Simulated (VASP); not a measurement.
# Si (Fd-3m) in VASP: phonons with PBE+D3(BJ)

Aim: the phonons of Si with PBE+D3(BJ).

All numbers are computed with VASP 6.6.1; they aren't measurements. Logs are shortened: lines on timing, memory, paths and dates and some standing lists are left out, and cuts for length are marked.

## (1) The cell of the first run

The structure is cubic, space group Fd-3m (No. 227). Conventional cell: a = 5.422 Å, b = 5.422 Å, c = 5.422 Å, α = 90.00°, β = 90.00°, γ = 90.00°. Within 3.1 Å of Si (site symmetry -43m) lie 4 Si at 2.35 Å.

## (2) Phonons, PBE+D3(BJ)

INCAR reads:

```
PREC     = Accurate       # precision mode
ENCUT    = 500            # plane-wave cutoff, eV
EDIFF    = 1E-8           # SCF threshold, eV
ISMEAR   = 0              # smearing method
SIGMA    = 0.01           # smearing width, eV
LREAL    = F              # projectors in reciprocal space
LASPH    = T              # aspherical terms in the spheres
NELM     = 120            # most SCF steps
ALGO     = Normal         # electronic algorithm
ISIF     = 2              # what is computed and relaxed
LWAVE    = F              # write WAVECAR
LCHARG   = T              # write CHGCAR
GGA      = PE             # functional
IVDW     = 12             # dispersion correction
IBRION   = 6              # ionic algorithm
NFREE    = 2            
POTIM    = 0.015          # step
NSW      = 1              # ionic steps
GGA_COMPAT= F
```

KPOINTS reads:

```
regular mesh
0
Gamma
  12 12 12
```

POSCAR reads:

```
Si
1.0
    0.0000000000      2.7107614608      2.7107614608
    2.7107614608      0.0000000000      2.7107614608
    2.7107614608      2.7107614608      0.0000000000
Si
2
Direct
    0.7500000000      0.7500000000      0.7500000000
    0.5000000000      0.5000000000      0.5000000000
```

Potentials or basis: VASP PAW PBE potentials, release 64 (Si).

Launch:

```
> cat potpaw_PBE.64/Si/POTCAR > POTCAR
> mpirun -np 1 vasp_std > vasp.out
```

OUTCAR:

```text
PREC = Accurate
   ENCUT = 500
   EDIFF = 1E-8
   ISMEAR = 0
   LREAL = F
   LASPH = T
   NELM = 120
   ISIF = 2
   GGA = PE
   IVDW = 12
   IBRION = 6
   NFREE = 2
   POTIM = 0.015
   NSW = 1
 IVDW          = 12

 ion  position               nearest neighbor table
   1  0.750  0.750  0.750-   2 2.35   2 2.35   2 2.35   2 2.35
   2  0.500  0.500  0.500-   1 2.35   1 2.35   1 2.35   1 2.35

  LATTYP: Found a face centered cubic cell.
 ALAT       =     5.4215229216

  Lattice vectors:

 A1 = (   0.0000000000,   2.7107614608,   2.7107614608)
 A2 = (   2.7107614608,   0.0000000000,   2.7107614608)
 A3 = (   2.7107614608,   2.7107614608,   0.0000000000)

Analysis of symmetry for initial positions (statically):
=====================================================================
 Subroutine PRICEL returns:
 Original cell was already a primitive cell.

 Routine SETGRP: Setting up the symmetry group for a
 face centered cubic supercell.

 Subroutine GETGRP returns: Found 48 space group operations
 (whereof 24 operations were pure point group operations)
 out of a pool of 48 trial point group operations.

The static configuration has the point symmetry T_d .
 The point group associated with its full space group is O_h .

Analysis of symmetry for dynamics (positions and initial velocities):
=====================================================================
 Subroutine PRICEL returns:
 Original cell was already a primitive cell.

 Routine SETGRP: Setting up the symmetry group for a
 face centered cubic supercell.

 Subroutine GETGRP returns: Found 48 space group operations
 (whereof 24 operations were pure point group operations)
 out of a pool of 48 trial point group operations.

The dynamic configuration has the point symmetry T_d .
 The point group associated with its full space group is O_h .

 Subroutine INISYM returns: Found 48 space group operations
 (whereof 24 operations are pure point group operations),
 and found     1 'primitive' translations

----------------------------------------------------------------------------------------

                                     Primitive cell

  volume of cell :      39.8386

  direct lattice vectors                    reciprocal lattice vectors
     0.000000000  2.710761461  2.710761461    -0.184450018  0.184450018  0.184450018
     2.710761461  0.000000000  2.710761461     0.184450018 -0.184450018  0.184450018
     2.710761461  2.710761461  0.000000000     0.184450018  0.184450018 -0.184450018

  length of vectors
     3.833595622  3.833595622  3.833595622     0.319476802  0.319476802  0.319476802

  position of ions in fractional coordinates (direct lattice)
     0.750000000  0.750000000  0.750000000
     0.500000000  0.500000000  0.500000000

  ion indices of the primitive-cell ions
   primitive index   ion index
                 1           1
                 2           2

----------------------------------------------------------------------------------------

 KPOINTS: regular mesh

Automatic generation of k-mesh.
 Grid dimensions read from file:
 generate k-points for:   12   12   12

 Generating k-lattice:

  Cartesian coordinates                     Fractional coordinates (reciprocal lattice)
    -0.015370835  0.015370835  0.015370835     0.083333333  0.000000000  0.000000000
     0.015370835 -0.015370835  0.015370835     0.000000000  0.083333333  0.000000000
     0.015370835  0.015370835 -0.015370835     0.000000000  0.000000000  0.083333333

  Length of vectors
     0.026623067  0.026623067  0.026623067

  Shift w.r.t. Gamma in fractional coordinates (k-lattice)
     0.000000000  0.000000000  0.000000000

 Subroutine IBZKPT returns following result:
 ===========================================

 Found     72 irreducible k-points:

 Following reciprocal coordinates:
            Coordinates               Weight
  0.000000  0.000000  0.000000      1.000000
  0.083333  0.000000  0.000000      8.000000
  0.166667  0.000000  0.000000      8.000000
  0.250000  0.000000  0.000000      8.000000
  0.333333  0.000000  0.000000      8.000000
  0.416667  0.000000  0.000000      8.000000
[... 16 lines left out ...]
  0.500000  0.166667  0.000000     24.000000
 -0.416667  0.166667  0.000000     24.000000
 [... further k-points ...]
   k-points           NKPTS =     72   k-points in BZ     NKDIM =     72   number of bands    NBANDS=      8
   number of dos      NEDOS =    301   number of ions     NIONS =      2
   total plane-waves  NPLWV =  21952
   dimension x,y,z NGX =    28 NGY =   28 NGZ =   28
   dimension x,y,z NGXF=    56 NGYF=   56 NGZF=   56
   ions per type =               2
   NGX,Y,Z   is equivalent  to a cutoff of  12.14, 12.14, 12.14 a.u.
   NGXF,Y,Z  is equivalent  to a cutoff of  24.28, 24.28, 24.28 a.u.
 SYSTEM =  unknown system
   PREC   = accura    normal or accurate (medium, high low for compatibility)
   ISTART =      0    job   : 0-new  1-cont  2-samecut
   ICHARG =      2    charge: 1-file 2-atom 10-const
   ISPIN  =      1    spin polarized calculation?
   LNONCOLLINEAR =      F non collinear calculations
   LSORBIT =      F    spin-orbit coupling
   LASPH  =      T    aspherical Exc in radial PAW
   ENCUT  =  500.0 eV  36.75 Ry    6.06 a.u.   6.99  6.99  6.99*2*pi/ulx,y,z
   NELM   =    120;   NELMIN=  2; NELMDL= -5     # of ELM steps
   EDIFF  = 0.1E-07   stopping-criterion for ELM
   LREAL  =      F    real-space projection
   EDIFFG = 0.1E-06   stopping-criterion for IOM
   NSW    =     61    number of steps for IOM
   IBRION =      6    ionic relax: 0-MD 1-quasi-New 2-CG
   NFREE  =      2    steps in history (QN), initial steepest desc. (CG)
   ISIF   =      2    stress and relaxation
   ISYM   =      2    0-nonsym 1-usesym 2-fastsym
   POTIM  = 0.0150    time-step for ionic-motion
   TEBEG  =    0.0;   TEEND  =   0.0 temperature during run
   PSTRESS=    0.0 pullay stress
   NELECT =       8.0000    total number of electrons
   NUPDOWN=      -1.0000    fix difference up-down
   EMIN   =  10.00;   EMAX   =-10.00  energy-range for DOS
   EFERMI =   0.00;   METHOD = LEGACY
   ISMEAR =     0;   SIGMA  =   0.01  broadening in eV -4-tet -1-fermi 0-gaus
   EFERMI_NEDOS =   21; number of points for ismear=-14 and -15
   IALGO  =     38    algorithm
   IMIX   =      4    mixing-type and parameters
     AMIX     =   0.40;   BMIX     =  1.00
     AMIX_MAG =   1.60;   BMIX_MAG =  1.00
  volume/ion in A,a.u.               =      19.92       134.42
  Fermi-wavevector in a.u.,A,eV,Ry     =   0.958672  1.811628 12.504470  0.919053
  Thomas-Fermi vector in A             =   2.087800
   LORBIT       =      0    0 simple, 1 ext, 2 COOP (PROOUT), +10 PAW based schemes
   GGA     = PE    functional components
   LHFCALC =     F    Hartree Fock is set to
   AEXX    =    0.0000 exact exchange contribution
   IVDW    =    12    specifies the selected vdW correction
   LEPSILON=     F    determine dielectric tensor
   LRPA    =     F    only Hartree local field effects (RPA)
 finite differences with symmetry
 non-spin polarized calculation
 Gauss-broadening in eV      SIGMA  =   0.01
  energy-cutoff  :      500.00
  volume of cell :       39.84
 maximum number of plane-waves:      1036
   NGX = 13   NGY = 13   NGZ = 13

--------------------------------------- Ionic step        1  -------------------------------------------

 number of electron       8.0000001 magnetization

 Free energy of the ion-electron system (eV)
  ---------------------------------------------------
  ext. energy  EPLUGINS =         0.00000000
  ---------------------------------------------------
  free energy    TOTEN  =       -10.84192543 eV

  energy without entropy =      -10.84192543  energy(sigma->0) =      -10.84192543

------------------------ aborting loop because EDIFF is reached ----------------------------------------

 Edisp (eV)   -0.63148

 E8    (eV) :    -0.2618
[... 71 lines left out ...]
--------------------------------------- Ionic step        3  -------------------------------------------

 number of electron       8.0000001 magnetization

 Free energy of the ion-electron system (eV)
  ---------------------------------------------------
  ext. energy  EPLUGINS =         0.00000000
  ---------------------------------------------------
  free energy    TOTEN  =       -10.84038174 eV

  energy without entropy =      -10.84038174  energy(sigma->0) =      -10.84038174

 E-fermi :   6.0275     XC(G=0):  -9.4290

 val. band max:        5.9498355925   @ k =   0.0000   0.0000   0.0000
 cond. band min:       6.4386666469   @ k =   0.0000   0.4167   0.4167
 fundamental gap:      0.4888310543
 Fermi energy:         6.0275162146

 k-point     1 :       0.0000    0.0000    0.0000
  band No.  band energies     occupation
      1      -6.1154      2.00000
      2       5.8045      2.00000
      3       5.8777      2.00000
      4       5.9498      2.00000
      5       8.4022      0.00000
      6       8.4441      0.00000
      7       8.4876      0.00000
      8       9.3094      0.00000
[... 243 lines left out ...]
 k-point    24 :      -0.4167    0.1667    0.0000
  band No.  band energies     occupation
      1      -3.4819      2.00000
      2      -0.9394      2.00000
      3       2.9004      2.00000
      4       4.2757      2.00000
      5       8.0672      0.00000
      6       9.9676      0.00000
      7      10.3090      0.00000
      8      13.8681      0.00000

 [... further k-points ...]

------------------------ aborting loop because EDIFF is reached ----------------------------------------

 Edisp (eV)   -0.63150

 E8    (eV) :    -0.2619
[... 25 lines left out ...]
  FREE ENERGIE OF THE ION-ELECTRON SYSTEM (eV)
  ---------------------------------------------------
  free  energy   TOTEN  =       -11.4718796639 eV

  energy  without entropy=      -11.4718796639  energy(sigma->0) =      -11.47187966

 INTERNAL STRAIN TENSORS FROM DISPLACED ATOMS
 ============================================

 INTERNAL STRAIN TENSOR FOR ION    1 for displacements in x,y,z  (eV/Angst):
          X           Y           Z          XY          YZ          ZX
  --------------------------------------------------------------------------------
  x    -0.00000     0.00000     0.00000     0.00000   -10.05121     0.00000
  y     0.00000    -0.00000     0.00000     0.00000     0.00000   -10.05121
  z     0.00000     0.00000    -0.00000   -10.05121     0.00000     0.00000

 INTERNAL STRAIN TENSOR FOR ION    2 for displacements in x,y,z  (eV/Angst):
          X           Y           Z          XY          YZ          ZX
  --------------------------------------------------------------------------------
  x     0.00000    -0.00000    -0.00000     0.00000    10.05121     0.00000
  y    -0.00000     0.00000    -0.00000     0.00000     0.00000    10.05121
  z    -0.00000    -0.00000     0.00000    10.05121     0.00000     0.00000

 Eigenvectors and eigenvalues of the dynamical matrix
 ----------------------------------------------------

   1 f  =   15.386302 THz    96.674987 2PiTHz  513.231791 cm-1    63.632603 meV
             X         Y         Z           dx          dy          dz
      4.066142  4.066142  4.066142     0.000000   -0.707107    0.000000
      2.710761  2.710761  2.710761     0.000000    0.707107    0.000000
[... 21 lines left out ...]
   6 f  =    0.000000 THz     0.000000 2PiTHz    0.000000 cm-1     0.000000 meV
             X         Y         Z           dx          dy          dz
      4.066142  4.066142  4.066142     0.000000    0.000000    0.707107
      2.710761  2.710761  2.710761     0.000000    0.000000    0.707107

 ELASTIC MODULI CONTR FROM IONIC RELAXATION (kBar)
 Direction    XX          YY          ZZ          XY          YZ          ZX
 --------------------------------------------------------------------------------
 XX          -0.0000      0.0000      0.0000      0.0000     -0.0000      0.0000
 YY           0.0000     -0.0000      0.0000      0.0000      0.0000     -0.0000
 ZZ           0.0000      0.0000     -0.0000     -0.0000      0.0000      0.0000
 XY           0.0000      0.0000     -0.0000   -298.6975      0.0000      0.0000
 YZ          -0.0000      0.0000      0.0000      0.0000   -298.6975      0.0000
 ZX           0.0000     -0.0000      0.0000      0.0000      0.0000   -298.6975
 --------------------------------------------------------------------------------
```

It took 90 s on 1 thread of Intel Xeon 8481C, shared host; peak memory 0.26 GiB.

What came out:

```yaml
Highest_phonon_frequency_at_Γ: 513 cm⁻¹
Dispersion_energy_per_atom: -0.316 eV
```

Phonon frequencies in cm⁻¹ (negative: imaginary):
| q point | frequencies |
| --- | --- |
| (0.000, 0.000, 0.000) | 0 0 0 513 513 513 |
